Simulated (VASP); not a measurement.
# Cd4Se3S (I-42m) in VASP: notebook

Cd4Se3S is run at these levels: PBE; tasks: single point, relaxation of cell and atoms.

All numbers are computed with VASP 6.6.1; they aren't measurements. Logs are shortened: lines on timing, memory, paths and dates and some standing lists are left out, and cuts for length are marked.

### Step 1. The cell of the first run

It takes space group I-42m (No. 121, tetragonal). The conventional cell has a = 5.890 Å, b = 5.890 Å, c = 11.781 Å, α = 90.00°, β = 90.00°, γ = 90.00°. Within 3.4 Å of Cd (site symmetry m) lie 3 Se at 2.55 Å and 1 S at 2.55 Å. Within 3.4 Å of Se (site symmetry -4) lie 4 Cd at 2.55 Å. Within 3.4 Å of Se (site symmetry -42m) lie 4 Cd at 2.55 Å. S (site symmetry -42m) has 4 Cd at 2.55 Å within 3.4 Å.

### Step 2. Single point, PBE

Contents of INCAR:

```
SYSTEM = Cd4Se3S
  PREC = Accurate
  ENCUT = 520
  EDIFF = 1E-7
  ISMEAR = 0
  SIGMA = 0.1
  LREAL = .FALSE.
  LASPH = .TRUE.
  NELM = 80
  ALGO = Normal
  ISIF = 2
  LWAVE = .FALSE.
  LCHARG = .FALSE.
  GGA = PE
  NBANDS = 46
```

Contents of KPOINTS:

```
regular mesh
0
G
  4 4 4
  0 0 0
```

Contents of POSCAR:

```
Cd4Se3S
1.0
   -2.9451736700      2.9451736700      5.8903473400
    2.9451736700     -2.9451736700      5.8903473400
    2.9451736700      2.9451736700     -5.8903473400
Cd Se S
4 3 1
Direct
    0.8750000000      0.3750000000      0.0000000000
    0.1250000000      0.1250000000      0.5000000000
    0.3750000000      0.8750000000      0.0000000000
    0.6250000000      0.6250000000      0.5000000000
    0.2500000000      0.7500000000      0.5000000000
    0.7500000000      0.2500000000      0.5000000000
    0.0000000000      0.0000000000      0.0000000000
    0.5000000000      0.5000000000      0.0000000000
```

Potentials or basis: VASP PAW PBE potentials, release 64 (Cd, Se, S).

Run with:

```bash
$ cat potpaw_PBE.64/Cd/POTCAR potpaw_PBE.64/Se/POTCAR potpaw_PBE.64/S/POTCAR > POTCAR
$ mpirun -np 1 vasp_std > vasp.out
```

OUTCAR:

```text
SYSTEM = Cd4Se3S
   PREC = Accurate
   ENCUT = 520
   EDIFF = 1E-7
   ISMEAR = 0
   LREAL = .FALSE.
   LASPH = .TRUE.
   NELM = 80
   ISIF = 2
   GGA = PE

 ion  position               nearest neighbor table
   1  0.875  0.375  0.000-   5 2.55   7 2.55   8 2.55   6 2.55
   2  0.125  0.125  0.500-   5 2.55   6 2.55   8 2.55   7 2.55
   3  0.375  0.875  0.000-   6 2.55   7 2.55   8 2.55   5 2.55
   4  0.625  0.625  0.500-   5 2.55   6 2.55   7 2.55   8 2.55
   5  0.250  0.750  0.500-   2 2.55   3 2.55   4 2.55   1 2.55
   6  0.750  0.250  0.500-   1 2.55   2 2.55   4 2.55   3 2.55
   7  0.000  0.000  0.000-   1 2.55   2 2.55   3 2.55   4 2.55
   8  0.500  0.500  0.000-   1 2.55   3 2.55   4 2.55   2 2.55

  LATTYP: Found a body centered tetragonal cell.
 ALAT       =     5.8903473400
 C/A-ratio  =     2.0000000000

  Lattice vectors:

 A1 = (  -2.9451736700,   2.9451736700,   5.8903473400)
 A2 = (   2.9451736700,  -2.9451736700,   5.8903473400)
 A3 = (   2.9451736700,   2.9451736700,  -5.8903473400)

Analysis of symmetry for initial positions (statically):
=====================================================================
 Subroutine PRICEL returns:
 Original cell was already a primitive cell.

 Routine SETGRP: Setting up the symmetry group for a
 body centered tetragonal supercell.

 Subroutine GETGRP returns: Found  8 space group operations
 (whereof  8 operations were pure point group operations)
 out of a pool of 16 trial point group operations.

The static configuration has the point symmetry D_2d.

Analysis of symmetry for dynamics (positions and initial velocities):
=====================================================================
 Subroutine PRICEL returns:
 Original cell was already a primitive cell.

 Routine SETGRP: Setting up the symmetry group for a
 body centered tetragonal supercell.

 Subroutine GETGRP returns: Found  8 space group operations
 (whereof  8 operations were pure point group operations)
 out of a pool of 16 trial point group operations.

The dynamic configuration has the point symmetry D_2d.

 Subroutine INISYM returns: Found  8 space group operations
 (whereof  8 operations are pure point group operations),
 and found     1 'primitive' translations

----------------------------------------------------------------------------------------

[... 96 lines left out ...]
   IBRION =     -1    ionic relax: 0-MD 1-quasi-New 2-CG
   NFREE  =      0    steps in history (QN), initial steepest desc. (CG)
   ISIF   =      2    stress and relaxation
   ISYM   =      2    0-nonsym 1-usesym 2-fastsym
   POTIM  = 0.5000    time-step for ionic-motion
   TEBEG  =    0.0;   TEEND  =   0.0 temperature during run
   PSTRESS=    0.0 pullay stress
   NELECT =      72.0000    total number of electrons
   NUPDOWN=      -1.0000    fix difference up-down
   EMIN   =  10.00;   EMAX   =-10.00  energy-range for DOS
   EFERMI =   0.00;   METHOD = LEGACY
   ISMEAR =     0;   SIGMA  =   0.10  broadening in eV -4-tet -1-fermi 0-gaus
   EFERMI_NEDOS =   21; number of points for ismear=-14 and -15
   IALGO  =     38    algorithm
   IMIX   =      4    mixing-type and parameters
     AMIX     =   0.40;   BMIX     =  1.00
     AMIX_MAG =   1.60;   BMIX_MAG =  1.00
  volume/ion in A,a.u.               =      25.55       172.40
  Fermi-wavevector in a.u.,A,eV,Ry     =   1.156231  2.184961 18.189235  1.336871
  Thomas-Fermi vector in A             =   2.292853
   LORBIT       =      0    0 simple, 1 ext, 2 COOP (PROOUT), +10 PAW based schemes
   GGA     = PE    functional components
   LHFCALC =     F    Hartree Fock is set to
   AEXX    =    0.0000 exact exchange contribution
   IVDW    =     0    specifies the selected vdW correction
   LEPSILON=     F    determine dielectric tensor
   LRPA    =     F    only Hartree local field effects (RPA)
 non-spin polarized calculation
 Gauss-broadening in eV      SIGMA  =   0.10
  energy-cutoff  :      520.00
  volume of cell :      204.37
 maximum number of plane-waves:      5518
 NGX is ok and might be reduce to    54

 number of electron      72.0000001 magnetization

 Free energy of the ion-electron system (eV)
  ---------------------------------------------------
  ext. energy  EPLUGINS =         0.00000000
  ---------------------------------------------------
  free energy    TOTEN  =       -21.94257060 eV

  energy without entropy =      -21.94257060  energy(sigma->0) =      -21.94257060

 E-fermi :   2.0409     XC(G=0):  -9.2531

 val. band max:        1.5842053291   @ k =   0.0000   0.0000   0.0000
 cond. band min:       2.4651357648   @ k =   0.0000   0.0000   0.0000
 fundamental gap:      0.8809304357
 Fermi energy:         2.0409075283

 k-point     1 :       0.0000    0.0000    0.0000
  band No.  band energies     occupation
      1     -11.4203      2.00000
      2     -10.9017      2.00000
      3     -10.8980      2.00000
      4     -10.4187      2.00000
      5      -6.5641      2.00000
      6      -6.5633      2.00000
[... 626 lines left out ...]
     45       9.3941      0.00000
     46       9.3941      0.00000

------------------------ aborting loop because EDIFF is reached ----------------------------------------

  FORCE on cell =-STRESS in cart. coord.  units (eV):
  Direction    XX          YY          ZZ          XY          YZ          ZX
  --------------------------------------------------------------------------------------
  -------------------------------------------------------------------------------------
  Total       10.1237417     10.1237417     10.1195135      0.0000000      0.0000000     -0.0000000
  in kB       79.3649821     79.3649821     79.3318355      0.0000000      0.0000000     -0.0000000
  external PRESSURE =      79.3539332 kB  Pullay stress =       0.0000000 kB

 VOLUME and BASIS-vectors are now :
 -----------------------------------------------------------------------------
  energy-cutoff  :      520.00
  volume of cell :      204.37
      direct lattice vectors                 reciprocal lattice vectors
    -2.945173670  2.945173670  5.890347340     0.000000000  0.169769275  0.084884638
     2.945173670 -2.945173670  5.890347340     0.169769275  0.000000000  0.084884638
     2.945173670  2.945173670 -5.890347340     0.169769275  0.169769275  0.000000000

 POSITION                                       TOTAL-FORCE (eV/Angst)
 -----------------------------------------------------------------------------------
     -1.47259      1.47259      7.36293         0.372315     -0.372315     -0.362332
      1.47259      1.47259     -1.47259         0.372315      0.372315      0.362332
      1.47259     -1.47259      7.36293        -0.372315      0.372315     -0.362332
      1.47259      1.47259      4.41776        -0.372315     -0.372315      0.362332
      2.94517     -0.00000      2.94517        -0.000000      0.000000      0.000000
     -0.00000      2.94517      2.94517        -0.000000      0.000000      0.000000
      0.00000      0.00000      0.00000         0.000000      0.000000      0.000000
      0.00000      0.00000      5.89035         0.000000      0.000000      0.000000
 -----------------------------------------------------------------------------------
    total drift:                               -0.000009     -0.000009     -0.000008

  FREE ENERGIE OF THE ION-ELECTRON SYSTEM (eV)
  ---------------------------------------------------
  free  energy   TOTEN  =       -21.9425705962 eV

  energy  without entropy=      -21.9425705962  energy(sigma->0) =      -21.94257060
```

stdout:

```text
POSCAR found type information on POSCAR CdSeS
 POSCAR found :  3 types and       8 ions
 scaLAPACK will be used
 LDA part: xc-table for (Slater+PW92), standard interpolation
 POSCAR, INCAR and KPOINTS ok, starting setup
 FFT: planning ... GRIDC
 FFT: planning ... GRID_SOFT
 FFT: planning ... GRID
 WAVECAR not read
 entering main loop
```

It took 2.2 min on 1 thread of AMD EPYC 9R45 (Zen 5), shared host; peak memory 0.42 GiB.

What came out:

| Property | Result |
| --- | --- |
| Free energy | -21.9426 eV |
| Pressure | 7.9 GPa |
| Largest force | 0.639 eV/Å |
| Band gap on the k mesh | 0.88 eV |

Forces on the atoms (eV/Å):
```
Cd   0.372 -0.372 -0.362
Cd   0.372  0.372  0.362
Cd  -0.372  0.372 -0.362
Cd  -0.372 -0.372  0.362
Se   0.000  0.000  0.000
Se   0.000  0.000  0.000
Se   0.000  0.000  0.000
S    0.000  0.000  0.000
```

Levels at points of the mesh, in eV from the valence-band top:
```
           k point  band 34  band 35  band 36  band 37  band 38  band 39
(0.00, 0.00, 0.00)     0.00     0.00     0.00     0.88     3.11     3.95
(0.50, 0.00, 0.00)    -1.56    -0.92    -0.81     3.69     3.82     4.68
(0.50, 0.50, 0.00)    -0.81    -0.80    -0.79     2.59     2.66     4.08
(0.50, 0.50, 0.50)    -1.21    -1.12    -1.12     3.06     3.15     3.44
```

Caveat: the cell stands under pressure.

### Step 3. Single point, PBE

This run uses another cell than the first one, of 28.91 Å³/atom.

Contents of INCAR:

```
SYSTEM = Cd4Se3S
PREC = Accurate
ENCUT = 520
EDIFF = 1E-6
ISMEAR = 0
SIGMA = 0.1
LREAL = .False.
LASPH = .True.
NELM = 100
ALGO = Normal
ISIF = 2
LWAVE = .False.
LCHARG = .False.
GGA = PE
NBANDS = 46
```

Contents of KPOINTS:

```
Automatic mesh
0
Gamma
  4 4 4
  0 0 0
```

Contents of POSCAR:

```
Cd4Se3S
1.0
   -3.0696554178      3.0696554178      6.1368678896
    3.0696554178     -3.0696554178      6.1368678896
    3.0696554178      3.0696554178     -6.1368678896
Cd Se S
4 3 1
Direct
    0.8644630962      0.3793780339      0.0000000000
    0.1355369038      0.1355369038      0.5149149377
    0.3793780339      0.8644630962      0.0000000000
    0.6206219661      0.6206219661      0.4850850623
    0.2500000000      0.7500000000      0.5000000000
    0.7500000000      0.2500000000      0.5000000000
    0.0000000000      0.0000000000      0.0000000000
    0.5000000000      0.5000000000      0.0000000000
```

Potentials or basis: VASP PAW PBE potentials, release 64 (Cd, Se, S).

Run with:

```bash
$ cat potpaw_PBE.64/Cd/POTCAR potpaw_PBE.64/Se/POTCAR potpaw_PBE.64/S/POTCAR > POTCAR
$ mpirun -np 1 vasp_std > vasp.out
```

Run time: 2.3 min. Hardware: 1 thread of AMD EPYC 9R45 (Zen 5), shared host; peak memory 0.45 GiB.

It converged, with:

- Free energy: -22.6196 eV
- Pressure: 0.0 GPa
- Largest force: 0.012 eV/Å
- Band gap on the k mesh: 0.60 eV

Forces on the atoms (eV/Å):
```
Cd  -0.004  0.004  0.010
Cd  -0.004 -0.004 -0.010
Cd   0.004 -0.004  0.010
Cd   0.004  0.004 -0.010
Se   0.000  0.000  0.000
Se   0.000  0.000  0.000
Se   0.000  0.000  0.000
S    0.000  0.000  0.000
```

Levels at points of the mesh, in eV from the valence-band top:
```
           k point  band 33  band 34  band 35  band 36  band 37  band 38  band 39  band 40
(0.00, 0.00, 0.00)    -1.65     0.00     0.00     0.00     0.60     3.32     3.80     4.86
(0.50, 0.00, 0.00)    -1.20    -1.19    -0.80    -0.58     3.32     3.39     4.28     4.36
(0.50, 0.50, 0.00)    -0.67    -0.59    -0.57    -0.54     2.40     2.50     3.66     3.74
(0.50, 0.50, 0.50)    -1.02    -1.02    -0.80    -0.80     3.19     3.22     3.23     3.41
```

Caveat: semilocal functionals underestimate gaps, and a narrow one can read as zero.

### Step 4. Relaxation of cell and atoms, PBE

Contents of INCAR:

```
SYSTEM = Cd4Se3S
ALGO = Normal ; EDIFF = 1E-6
EDIFFG = -0.04 ; ENCUT = 600
GGA = PE ; IBRION = 2
ISIF = 3 ; ISMEAR = 0
LASPH = .True. ; LCHARG = .False.
LREAL = .False. ; LWAVE = .False.
NELM = 80 ; NSW = 90
PREC = Accurate ; SIGMA = 0.1
```

Contents of KPOINTS:

```
k-points
0
Gamma
  4 4 4
  0 0 0
```

Contents of POSCAR:

```
Cd4Se3S
1.0
   -2.9451736700      2.9451736700      5.8903473400
    2.9451736700     -2.9451736700      5.8903473400
    2.9451736700      2.9451736700     -5.8903473400
Cd Se S
4 3 1
Direct
    0.8750000000      0.3750000000      0.0000000000
    0.1250000000      0.1250000000      0.5000000000
    0.3750000000      0.8750000000      0.0000000000
    0.6250000000      0.6250000000      0.5000000000
    0.2500000000      0.7500000000      0.5000000000
    0.7500000000      0.2500000000      0.5000000000
    0.0000000000      0.0000000000      0.0000000000
    0.5000000000      0.5000000000      0.0000000000
```

Run with:

```bash
$ cat potpaw_PBE.64/Cd/POTCAR potpaw_PBE.64/Se/POTCAR potpaw_PBE.64/S/POTCAR > POTCAR
$ mpirun -np 1 vasp_std > vasp.out
```

Wall time 9.8 min (1 thread of AMD EPYC 9R45 (Zen 5), shared host); peak memory 0.58 GiB.

The run converged. Its results:

```yaml
Free_energy: -22.6115 eV
Relaxed_volume: 28.91 Å³/atom
Relaxed_cell: a = 7.518 Å, b = 7.518 Å, c = 7.518 Å, α = 131.81°, β = 131.81°, γ = 70.53°
Space_group_after_relaxing_to_0.1_Å: I-42m (No. 121)
Energy_gained_by_relaxing: 83.7 meV/atom
Ionic_steps: 6
Pressure_after_relaxing: 0.0 GPa
Largest_force_after_relaxing: 0.039 eV/Å
Band_gap_on_the_k_mesh: 0.60 eV
```

Forces on the atoms (eV/Å):
```
Cd  -0.003  0.003  0.039
Cd  -0.003 -0.003 -0.039
Cd   0.003 -0.003  0.039
Cd   0.003  0.003 -0.039
Se   0.000  0.000  0.000
Se   0.000  0.000  0.000
Se   0.000  0.000  0.000
S    0.000  0.000  0.000
```

Step by step:
```tsv
step	energy change (eV)	largest force (eV/Å)	pressure (GPa)	volume (Å³)
1	0.0000	0.6389	7.88	204.37
2	-0.5604	0.2296	-2.14	243.84
3	-0.6370	0.3183	-0.13	232.20
4	-0.6368	0.3131	-0.24	232.78
5	-0.6535	0.2234	-0.18	232.35
6	-0.6696	0.0389	-0.02	231.29
```

Final structure:
```cif
data_structure
_symmetry_space_group_name_H-M 'P 1'
_symmetry_Int_Tables_number 1
_cell_length_a 7.5177
_cell_length_b 7.5177
_cell_length_c 7.5177
_cell_angle_alpha 131.807
_cell_angle_beta 131.807
_cell_angle_gamma 70.534
_cell_volume 231.29
loop_
_atom_site_label
_atom_site_type_symbol
_atom_site_fract_x
_atom_site_fract_y
_atom_site_fract_z
_atom_site_occupancy
Cd1 Cd 0.86422 0.37901 0.00000 1
Cd2 Cd 0.13578 0.13578 0.51478 1
Cd3 Cd 0.37901 0.86422 0.00000 1
Cd4 Cd 0.62099 0.62099 0.48522 1
Se1 Se 0.25000 0.75000 0.50000 1
Se2 Se 0.75000 0.25000 0.50000 1
Se3 Se 0.00000 0.00000 0.00000 1
S1 S 0.50000 0.50000 0.00000 1
```

Levels at points of the mesh, in eV from the valence-band top:
```
           k point  band 34  band 35  band 36  band 37  band 38  band 39
(0.00, 0.00, 0.00)     0.00     0.00     0.00     0.60     3.33     3.80
(0.50, 0.00, 0.00)    -1.18    -0.80    -0.58     3.31     3.39     4.29
(0.50, 0.50, 0.00)    -0.59    -0.56    -0.53     2.40     2.50     3.66
(0.50, 0.50, 0.50)    -1.03    -0.79    -0.79     3.19     3.21     3.21
```

Caveat: semilocal functionals underestimate gaps, and a narrow one can read as zero.

### Step 5. The runs side by side

```csv
task,cell,cutoff (eV),gap on the mesh (eV),pressure (GPa),largest force (eV/Å)
single point,"a = 7.214 Å, angles 131.8, 131.8, 70.5°, 8 atoms, atomic positions A",520,0.88,7.9,0.64
single point,"a = 7.517 Å, angles 131.8, 131.8, 70.6°, 8 atoms, atomic positions B",520,0.60,0.0,0.01
relaxation of cell and atoms,"relaxed from a = 7.214 Å, angles 131.8, 131.8, 70.5°, 8 atoms, atomic positions A",600,0.60,0.0,0.04
```

Alike in all rows: level PBE; potentials or basis VASP PAW PBE potentials, release 64 (Cd, Se, S); no spin polarisation; k mesh 4 × 4 × 4; smearing gaussian 0.1 eV.

Caveats: semilocal functionals underestimate gaps, and a narrow one can read as zero (at least some runs); the cell stands under pressure (at least some runs).

Absolute energies hang on the potentials; compare differences alone.
